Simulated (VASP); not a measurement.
# AgI (P6_3mc) in VASP: notebook

The runs below take AgI through single point, with PBEsol, LDA.

Everything below comes from runs of VASP 6.6.1. Logs are shortened: lines on timing, memory, paths and dates and some standing lists are left out, and cuts for length are marked.

## 1. The cell of the first run

Symmetry: P6_3mc, No. 186, hexagonal system. The conventional cell has a = 4.590 Å, b = 4.590 Å, c = 7.520 Å, α = 90.00°, β = 90.00°, γ = 120.00°. Within 3.7 Å of I (site symmetry 3m) lie 4 Ag at 2.78 to 2.82 Å. Within 3.7 Å of Ag (site symmetry 3m) lie 4 I at 2.78 to 2.82 Å.

## 2. Single point, PBEsol (34.30 Å³/atom)

The input, INCAR:

```
SYSTEM = AgI
PREC = Accurate
ENCUT = 500
EDIFF = 1E-6
ISMEAR = -1
SIGMA = 0.05
LREAL = .FALSE.
LASPH = .TRUE.
NELM = 120
ALGO = Normal
ISIF = 2
LWAVE = .FALSE.
LCHARG = .FALSE.
GGA = PS
NBANDS = 26
GGA_COMPAT = .FALSE.
```

The input, KPOINTS:

```
regular mesh
0
G
  7 7 4
  0 0 0
```

The input, POSCAR:

```
AgI
1.0
    4.5900000000      0.0000000000      0.0000000000
   -2.2950000000      3.9750566034      0.0000000000
    0.0000000000      0.0000000000      7.5200000000
I Ag
2 2
Direct
    0.3333333333      0.6666666667      0.5000000000
    0.6666666667      0.3333333333      0.0000000000
    0.3333333333      0.6666666667      0.1300000000
    0.6666666667      0.3333333333      0.6300000000
```

Potentials or basis: VASP PAW PBE potentials, release 64 (I, Ag).

Started as:

```console
$ cat potpaw_PBE.64/I/POTCAR potpaw_PBE.64/Ag/POTCAR > POTCAR
$ mpirun -np 1 vasp_std > vasp.out
```

OUTCAR:

```text
SYSTEM = AgI
   PREC = Accurate
   ENCUT = 500
   EDIFF = 1E-6
   ISMEAR = -1
   LREAL = .FALSE.
   LASPH = .TRUE.
   NELM = 120
   ISIF = 2
   GGA = PS

 ion  position               nearest neighbor table
   1  0.333  0.667  0.500-   3 2.78   4 2.82   4 2.82   4 2.82
   2  0.667  0.333  0.000-   4 2.78   3 2.82   3 2.82   3 2.82
   3  0.333  0.667  0.130-   1 2.78   2 2.82   2 2.82   2 2.82
   4  0.667  0.333  0.630-   2 2.78   1 2.82   1 2.82   1 2.82

  LATTYP: Found a hexagonal cell.
 ALAT       =     4.5900000000
 C/A-ratio  =     1.6383442266

  Lattice vectors:

 A1 = (   4.5900000000,   0.0000000000,   0.0000000000)
 A2 = (  -2.2950000000,   3.9750566034,   0.0000000000)
 A3 = (   0.0000000000,   0.0000000000,   7.5200000000)

Analysis of symmetry for initial positions (statically):
=====================================================================
 Subroutine PRICEL returns:
 Original cell was already a primitive cell.

 Routine SETGRP: Setting up the symmetry group for a
 hexagonal supercell.

 Subroutine GETGRP returns: Found 12 space group operations
 (whereof  6 operations were pure point group operations)
 out of a pool of 24 trial point group operations.

The static configuration has the point symmetry C_3v.
 The point group associated with its full space group is C_6v.

Analysis of symmetry for dynamics (positions and initial velocities):
=====================================================================
 Subroutine PRICEL returns:
 Original cell was already a primitive cell.

 Routine SETGRP: Setting up the symmetry group for a
 hexagonal supercell.

 Subroutine GETGRP returns: Found 12 space group operations
 (whereof  6 operations were pure point group operations)
 out of a pool of 24 trial point group operations.

The dynamic configuration has the point symmetry C_3v.
 The point group associated with its full space group is C_6v.

 Subroutine INISYM returns: Found 12 space group operations
 (whereof  6 operations are pure point group operations),
 and found     1 'primitive' translations

----------------------------------------------------------------------------------------

                                     Primitive cell

  volume of cell :     137.2062

  direct lattice vectors                    reciprocal lattice vectors
     4.590000000  0.000000000  0.000000000     0.217864924  0.125784372  0.000000000
    -2.295000000  3.975056603  0.000000000     0.000000000  0.251568745  0.000000000
     0.000000000  0.000000000  7.520000000     0.000000000  0.000000000  0.132978723

  length of vectors
     4.590000000  4.590000000  7.520000000     0.251568745  0.251568745  0.132978723

  position of ions in fractional coordinates (direct lattice)
     0.333333333  0.666666667  0.500000000
     0.666666667  0.333333333  0.000000000
     0.333333333  0.666666667  0.130000000
     0.666666667  0.333333333  0.630000000

  ion indices of the primitive-cell ions
   primitive index   ion index
                 1           1
                 2           2
                 3           3
                 4           4

----------------------------------------------------------------------------------------

 KPOINTS: regular mesh

Automatic generation of k-mesh.
 Grid dimensions read from file:
 generate k-points for:    7    7    4

 Generating k-lattice:

  Cartesian coordinates                     Fractional coordinates (reciprocal lattice)
     0.031123561  0.017969196  0.000000000     0.142857143  0.000000000  0.000000000
     0.000000000  0.035938392  0.000000000     0.000000000  0.142857143  0.000000000
     0.000000000  0.000000000  0.033244681     0.000000000  0.000000000  0.250000000

  Length of vectors
     0.035938392  0.035938392  0.033244681

  Shift w.r.t. Gamma in fractional coordinates (k-lattice)
     0.000000000  0.000000000  0.000000000

 Subroutine IBZKPT returns following result:
 ===========================================

 Found     24 irreducible k-points:

 Following reciprocal coordinates:
            Coordinates               Weight
  0.000000  0.000000  0.000000      1.000000
  0.142857  0.000000  0.000000      6.000000
  0.285714  0.000000  0.000000      6.000000
  0.428571  0.000000  0.000000      6.000000
  0.142857  0.142857  0.000000      6.000000
  0.285714  0.142857  0.000000     12.000000
[... 16 lines left out ...]
  0.428571  0.142857  0.500000      6.000000
  0.285714  0.285714  0.500000      6.000000
   k-points           NKPTS =     24   k-points in BZ     NKDIM =     24   number of bands    NBANDS=     26
   number of dos      NEDOS =    301   number of ions     NIONS =      4
   total plane-waves  NPLWV =  72576
   dimension x,y,z NGX =    36 NGY =   36 NGZ =   56
   dimension x,y,z NGXF=    72 NGYF=   72 NGZF=  112
   ions per type =               2   2
   NGX,Y,Z   is equivalent  to a cutoff of  13.04, 13.04, 12.38 a.u.
   NGXF,Y,Z  is equivalent  to a cutoff of  26.08, 26.08, 24.76 a.u.
 SYSTEM =  AgI
   PREC   = accura    normal or accurate (medium, high low for compatibility)
   ISTART =      0    job   : 0-new  1-cont  2-samecut
   ICHARG =      2    charge: 1-file 2-atom 10-const
   ISPIN  =      1    spin polarized calculation?
   LNONCOLLINEAR =      F non collinear calculations
   LSORBIT =      F    spin-orbit coupling
   LASPH  =      T    aspherical Exc in radial PAW
   ENCUT  =  500.0 eV  36.75 Ry    6.06 a.u.   8.37  8.37 13.71*2*pi/ulx,y,z
   NELM   =    120;   NELMIN=  2; NELMDL= -5     # of ELM steps
   EDIFF  = 0.1E-05   stopping-criterion for ELM
   LREAL  =      F    real-space projection
   EDIFFG = 0.1E-04   stopping-criterion for IOM
   NSW    =      0    number of steps for IOM
   IBRION =     -1    ionic relax: 0-MD 1-quasi-New 2-CG
   NFREE  =      0    steps in history (QN), initial steepest desc. (CG)
   ISIF   =      2    stress and relaxation
   ISYM   =      2    0-nonsym 1-usesym 2-fastsym
   POTIM  = 0.5000    time-step for ionic-motion
   TEBEG  =    0.0;   TEEND  =   0.0 temperature during run
   PSTRESS=    0.0 pullay stress
   NELECT =      36.0000    total number of electrons
   NUPDOWN=      -1.0000    fix difference up-down
   EMIN   =  10.00;   EMAX   =-10.00  energy-range for DOS
   EFERMI =   0.00;   METHOD = LEGACY
   ISMEAR =    -1;   SIGMA  =   0.05  broadening in eV -4-tet -1-fermi 0-gaus
   EFERMI_NEDOS =   21; number of points for ismear=-14 and -15
   IALGO  =     38    algorithm
   IMIX   =      4    mixing-type and parameters
     AMIX     =   0.40;   BMIX     =  1.00
     AMIX_MAG =   1.60;   BMIX_MAG =  1.00
  volume/ion in A,a.u.               =      34.30       231.48
  Fermi-wavevector in a.u.,A,eV,Ry     =   1.048056  1.980538 14.944923  1.098421
  Thomas-Fermi vector in A             =   2.182962
   LORBIT       =      0    0 simple, 1 ext, 2 COOP (PROOUT), +10 PAW based schemes
   GGA     = PS    functional components
   LHFCALC =     F    Hartree Fock is set to
   AEXX    =    0.0000 exact exchange contribution
   IVDW    =     0    specifies the selected vdW correction
   LEPSILON=     F    determine dielectric tensor
   LRPA    =     F    only Hartree local field effects (RPA)
 non-spin polarized calculation
  energy-cutoff  :      500.00
  volume of cell :      137.21
 maximum number of plane-waves:      3525
 NGX is ok and might be reduce to    36
   NGX = 17   NGY = 17   NGZ = 27

 number of electron      36.0000011 magnetization

 Free energy of the ion-electron system (eV)
  ---------------------------------------------------
  ext. energy  EPLUGINS =         0.00000000
  ---------------------------------------------------
  free energy    TOTEN  =       -10.89942896 eV

  energy without entropy =      -10.89942885  energy(sigma->0) =      -10.89942890

 E-fermi :   3.6313     XC(G=0):  -8.6227

 val. band max:        2.9784420402   @ k =   0.0000   0.0000   0.0000
 cond. band min:       4.2189728295   @ k =   0.0000   0.0000   0.0000
 fundamental gap:      1.2405307892
 Fermi energy:         3.6312692258

 k-point     1 :       0.0000    0.0000    0.0000
  band No.  band energies     occupation
      1      -9.8529      2.00000
      2      -9.5558      2.00000
      3      -1.2731      2.00000
      4      -1.2366      2.00000
      5      -1.1955      2.00000
      6      -1.1955      2.00000
[... 18 lines left out ...]
     25       9.5920      0.00000
     26      10.2165      0.00000

 k-point     2 :       0.1429    0.0000    0.0000
  band No.  band energies     occupation
      1      -9.8059      2.00000
      2      -9.5329      2.00000
      3      -1.2498      2.00000
      4      -1.2376      2.00000
      5      -1.1669      2.00000
      6      -1.1487      2.00000
[... 18 lines left out ...]
     25       9.9089      0.00000
     26       9.9860      0.00000

 k-point     3 :       0.2857    0.0000    0.0000
  band No.  band energies     occupation
      1      -9.6913      2.00000
      2      -9.4865      2.00000
      3      -1.3316      2.00000
      4      -1.1946      2.00000
      5      -1.1081      2.00000
      6      -1.0274      2.00000
[... 18 lines left out ...]
     25      10.2571      0.00000
     26      10.3415      0.00000

 k-point     4 :       0.4286    0.0000    0.0000
  band No.  band energies     occupation
      1      -9.5813      2.00000
      2      -9.4631      2.00000
      3      -1.3453      2.00000
      4      -1.2239      2.00000
      5      -1.0687      2.00000
      6      -0.9554      2.00000
[... 18 lines left out ...]
     25      10.4328      0.00000
     26      11.7244      0.00000
[... 496 lines left out ...]
      1      -9.5365      2.00000
      2      -9.5365      2.00000
      3      -1.3991      2.00000
      4      -1.3991      2.00000
      5      -1.0208      2.00000
      6      -1.0208      2.00000
[... 18 lines left out ...]
     25      10.1280      0.00000
     26      10.1280      0.00000

 k-point    23 :       0.4286    0.1429    0.5000
  band No.  band energies     occupation
      1      -9.5017      2.00000
      2      -9.5017      2.00000
      3      -1.3981      2.00000
      4      -1.3981      2.00000
      5      -0.9879      2.00000
      6      -0.9879      2.00000
[... 18 lines left out ...]
     25      10.7469      0.00000
     26      10.7469      0.00000

 k-point    24 :       0.2857    0.2857    0.5000
  band No.  band energies     occupation
      1      -9.4935      2.00000
      2      -9.4935      2.00000
      3      -1.3125      2.00000
      4      -1.3125      2.00000
      5      -1.0521      2.00000
      6      -1.0521      2.00000
[... 18 lines left out ...]
     25      10.5053      0.00000
     26      10.5053      0.00000

------------------------ aborting loop because EDIFF is reached ----------------------------------------

  FORCE on cell =-STRESS in cart. coord.  units (eV):
  Direction    XX          YY          ZZ          XY          YZ          ZX
  --------------------------------------------------------------------------------------
  -------------------------------------------------------------------------------------
  Total       -0.7687171     -0.7687171     -0.3748547      0.0000000      0.0000000      0.0000000
  in kB       -8.9764228     -8.9764228     -4.3772332      0.0000000      0.0000000      0.0000000
  external PRESSURE =      -7.4433596 kB  Pullay stress =       0.0000000 kB

 VOLUME and BASIS-vectors are now :
 -----------------------------------------------------------------------------
  energy-cutoff  :      500.00
  volume of cell :      137.21
      direct lattice vectors                 reciprocal lattice vectors
     4.590000000  0.000000000  0.000000000     0.217864924  0.125784372  0.000000000
    -2.295000000  3.975056603  0.000000000     0.000000000  0.251568745  0.000000000
     0.000000000  0.000000000  7.520000000     0.000000000  0.000000000  0.132978723

 POSITION                                       TOTAL-FORCE (eV/Angst)
 -----------------------------------------------------------------------------------
     -0.00000      2.65004      3.76000         0.000000     -0.000000      0.078756
      2.29500      1.32502      0.00000        -0.000000      0.000000      0.078756
     -0.00000      2.65004      0.97760        -0.000000      0.000000     -0.078756
      2.29500      1.32502      4.73760         0.000000      0.000000     -0.078756
 -----------------------------------------------------------------------------------
    total drift:                                0.000000      0.000000      0.000477

  FREE ENERGIE OF THE ION-ELECTRON SYSTEM (eV)
  ---------------------------------------------------
  free  energy   TOTEN  =       -10.8994289607 eV

  energy  without entropy=      -10.8994288492  energy(sigma->0) =      -10.89942890
```

Wall time 80 s (1 thread of Intel Xeon 8259CL, shared host); peak memory 0.29 GiB.

Results:

| Property | Result |
| --- | --- |
| Free energy | -10.8994 eV |
| Pressure | -0.7 GPa |
| Largest force | 0.079 eV/Å |
| Band gap on the k mesh | 1.24 eV |

Forces on the atoms (eV/Å):
```
I    0.000  0.000  0.079
I    0.000  0.000  0.079
Ag   0.000  0.000 -0.079
Ag   0.000  0.000 -0.079
```

Stress tensor (GPa, compression positive):
```
-0.90  0.00  0.00
 0.00 -0.90  0.00
 0.00  0.00 -0.44
```

Caveat: the PAW data sets were made with another functional, which shifts forces and pressure a little; spin-orbit coupling is left out, which moves the levels of the heavy elements.

## 3. Single point, PBEsol (34.99 Å³/atom)

This run uses another cell than the first one, of 34.99 Å³/atom.

The input, INCAR:

```
PREC = Accurate
ENCUT = 500
EDIFF = 1E-6
ISMEAR = -1
SIGMA = 0.05
LREAL = False
LASPH = True
NELM = 120
ALGO = Normal
ISIF = 2
LWAVE = False
LCHARG = False
GGA = PS
NBANDS = 26
GGA_COMPAT = False
```

The input, KPOINTS:

```
regular mesh
0
Gamma
  7 7 4
```

The input, POSCAR:

```
AgI
1.0
    4.6203982369      0.0000000000      0.0000000000
   -2.3101991184      4.0013822488      0.0000000000
    0.0000000000      0.0000000000      7.5698027759
I Ag
2 2
Direct
    0.3333333333      0.6666666667      0.5000000000
    0.6666666667      0.3333333333      0.0000000000
    0.3333333333      0.6666666667      0.1300000000
    0.6666666667      0.3333333333      0.6300000000
```

Potentials or basis: VASP PAW PBE potentials, release 64 (I, Ag).

Started as:

```console
$ cat potpaw_PBE.64/I/POTCAR potpaw_PBE.64/Ag/POTCAR > POTCAR
$ mpirun -np 1 vasp_std > vasp.out
```

Wall time 79 s (1 thread of Intel Xeon 8259CL, shared host); peak memory 0.29 GiB.

It converged, with:

```yaml
Free_energy: -10.8820 eV
Pressure: -1.3 GPa
Largest_force: 0.072 eV/Å
Band_gap_on_the_k_mesh: 1.24 eV
```

Forces on the atoms (eV/Å):
```
I    0.000  0.000  0.072
I    0.000  0.000  0.072
Ag   0.000  0.000 -0.072
Ag   0.000  0.000 -0.072
```

Stress tensor (GPa, compression positive):
```
-1.43  0.00  0.00
 0.00 -1.43  0.00
 0.00  0.00 -1.06
```

Levels at points of the mesh, in eV from the valence-band top:
```tsv
k point	band 16	band 17	band 18	band 19	band 20	band 21
(0.00, 0.00, 0.00)	-0.03	0.00	0.00	1.24	2.60	5.72
(0.00, 0.00, 0.50)	-0.37	-0.37	-0.37	2.58	2.58	5.56
```

Caveat: the PAW data sets were made with another functional, which shifts forces and pressure a little; spin-orbit coupling is left out, which moves the levels of the heavy elements.

## 4. Single point, PBEsol (36.36 Å³/atom)

This run uses another cell than the first one, of 36.36 Å³/atom.

The input, INCAR:

```
PREC     = Accurate       # precision mode
ENCUT    = 500            # plane-wave cutoff, eV
EDIFF    = 1E-6           # SCF threshold, eV
ISMEAR   = -1             # smearing method
SIGMA    = 0.05           # smearing width, eV
LREAL    = F              # projectors in reciprocal space
LASPH    = T              # aspherical terms in the spheres
NELM     = 120            # most SCF steps
ALGO     = Normal         # electronic algorithm
ISIF     = 2              # what is computed and relaxed
LWAVE    = F              # write WAVECAR
LCHARG   = T              # write CHGCAR
GGA      = PS             # functional
LELF     = T              # ELF
LVHAR    = T            
NBANDS   = 26             # bands
GGA_COMPAT= F
```

The input, KPOINTS:

```
Automatic mesh
0
Gamma
  7 7 4
```

The input, POSCAR:

```
AgI
1.0
    4.6800228549      0.0000000000      0.0000000000
   -2.3400114275      4.0530186827      0.0000000000
    0.0000000000      0.0000000000      7.6674884246
I Ag
2 2
Direct
    0.3333333333      0.6666666667      0.5000000000
    0.6666666667      0.3333333333      0.0000000000
    0.3333333333      0.6666666667      0.1300000000
    0.6666666667      0.3333333333      0.6300000000
```

Started as:

```console
$ cat potpaw_PBE.64/I/POTCAR potpaw_PBE.64/Ag/POTCAR > POTCAR
$ mpirun -np 1 vasp_std > vasp.out
```

Run time: 84 s. Hardware: 1 thread of Intel Xeon 8259CL, shared host; peak memory 0.29 GiB.

Results (log left out):

- Free energy: -10.8213 eV
- Pressure: -2.2 GPa
- Largest force: 0.061 eV/Å
- Band gap on the k mesh: 1.24 eV

Forces on the atoms (eV/Å):
```
I    0.000  0.000  0.061
I    0.000  0.000  0.061
Ag   0.000  0.000 -0.061
Ag   0.000  0.000 -0.061
```

Stress tensor (GPa, compression positive):
```
-2.31  0.00  0.00
 0.00 -2.31  0.00
 0.00  0.00 -2.08
```

Levels at points of the mesh, in eV from the valence-band top:
```csv
k point,band 14,band 15,band 16,band 17,band 18,band 19,band 20,band 21,band 22,band 23
"(0.00, 0.00, 0.00)",-0.67,-0.67,-0.03,0.00,0.00,1.24,2.62,5.78,5.78,5.92
"(0.00, 0.00, 0.50)",-1.58,-0.35,-0.35,-0.35,-0.35,2.56,2.56,5.57,5.57,6.08
```

Caveat: the PAW data sets were made with another functional, which shifts forces and pressure a little; spin-orbit coupling is left out, which moves the levels of the heavy elements.

## 5. Single point, LDA (32.24 Å³/atom)

This run uses another cell than the first one, of 32.24 Å³/atom.

The input, INCAR:

```
  ALGO = Normal
  EDIFF = 1E-6
  ENCUT = 500
  GGA_COMPAT = False
  ISIF = 2
  ISMEAR = -1
  LASPH = True
  LCHARG = True
  LELF = True
  LREAL = False
  LVHAR = True
  LWAVE = False
  NBANDS = 26
  NELM = 120
  PREC = Accurate
  SIGMA = 0.05
```

The input, KPOINTS:

```
k-points
0
Gamma
  7 7 4
```

The input, POSCAR:

```
AgI
1.0
    4.4963002390      0.0000000000      0.0000000000
   -2.2481501195      3.8939102300      0.0000000000
    0.0000000000      0.0000000000      7.3664875375
I Ag
2 2
Direct
    0.3333333333      0.6666666667      0.5000000000
    0.6666666667      0.3333333333      0.0000000000
    0.3333333333      0.6666666667      0.1300000000
    0.6666666667      0.3333333333      0.6300000000
```

Potentials or basis: VASP PAW LDA potentials, release 64 (I, Ag).

Started as:

```console
$ cat potpaw_LDA.64/I/POTCAR potpaw_LDA.64/Ag/POTCAR > POTCAR
$ mpirun -np 1 vasp_std > vasp.out
```

It took 1.9 min on 1 thread of Intel Xeon 8259CL, shared host; peak memory 0.24 GiB.

It converged, with:

```
Free energy            : -12.2423 eV
Pressure               : -0.3 GPa
Largest force          : 0.099 eV/Å
Band gap on the k mesh : 1.13 eV
```

Forces on the atoms (eV/Å):
```
I    0.000  0.000  0.099
I    0.000  0.000  0.099
Ag   0.000  0.000 -0.099
Ag   0.000  0.000 -0.099
```

Stress tensor (GPa, compression positive):
```
-0.55  0.00  0.00
 0.00 -0.55  0.00
 0.00  0.00  0.14
```

Levels at points of the mesh, in eV from the valence-band top:
| k point | band 14 | band 15 | band 16 | band 17 | band 18 | band 19 | band 20 | band 21 | band 22 | band 23 |
| --- | --- | --- | --- | --- | --- | --- | --- | --- | --- | --- |
| (0.00, 0.00, 0.00) | -0.85 | -0.85 | -0.05 | 0.00 | 0.00 | 1.13 | 2.47 | 5.54 | 5.54 | 5.68 |
| (0.00, 0.00, 0.50) | -1.90 | -0.44 | -0.44 | -0.44 | -0.44 | 2.51 | 2.51 | 5.50 | 5.50 | 5.89 |

Caveat: spin-orbit coupling is left out, which moves the levels of the heavy elements.

(Continued in part 2 of 2.)
